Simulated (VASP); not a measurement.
A run of VASP 6.6.1:

The input INCAR:

```
PREC = Accurate ; ENCUT = 700
EDIFF = 1E-6 ; ISMEAR = 0
SIGMA = 0.1 ; LREAL = F
LASPH = T ; NELM = 200
ALGO = Normal ; ISIF = 2
LWAVE = F ; LCHARG = F
GGA = PS ; NBANDS = 55
GGA_COMPAT = F ; LMAXMIX = 6
```

KPOINTS

```
regular mesh
0
Gamma
  6 6 2
```

The input POSCAR:

```
RbLaTa2O7
1.0
    3.9233852300      0.0000000000      0.0000000000
    0.0000000000      3.9233852300      0.0000000000
    0.0000000000      0.0000000000     11.3520472300
La O Rb Ta
1 7 1 2
Direct
    0.5000000000      0.5000000000      0.0000000000
    0.0000000000      0.0000000000      0.0000000000
    0.0000000000      0.5000000000      0.1655900000
    0.5000000000      0.0000000000      0.1655900000
    0.0000000000      0.5000000000      0.8344100000
    0.5000000000      0.0000000000      0.8344100000
    0.0000000000      0.0000000000      0.3629830000
    0.0000000000      0.0000000000      0.6370170000
    0.5000000000      0.5000000000      0.5000000000
    0.0000000000      0.0000000000      0.2036830000
    0.0000000000      0.0000000000      0.7963170000
```

Potentials or basis: VASP PAW PBE potentials, release 64 (La, O, Rb_sv, Ta_sv_GW).

Run with:

```console
$ cat potpaw_PBE.64/La/POTCAR potpaw_PBE.64/O/POTCAR potpaw_PBE.64/Rb_sv/POTCAR potpaw_PBE.64/Ta_sv_GW/POTCAR > POTCAR
$ mpirun -np 1 vasp_std > vasp.out
```

Hardware: 1 thread of Intel(R) Xeon(R) Platinum 8259CL CPU @ 2.50GHz (Skylake/Cascade Lake) (shared host).

Q: How long does it take, and how much memory?

A: Wall time 8.8 min on 1 thread of Intel(R) Xeon(R) Platinum 8259CL CPU @ 2.50GHz (Skylake/Cascade Lake), with other jobs on the host, peak memory 0.56 GiB. Counts: scf iterations 21, k points 20.
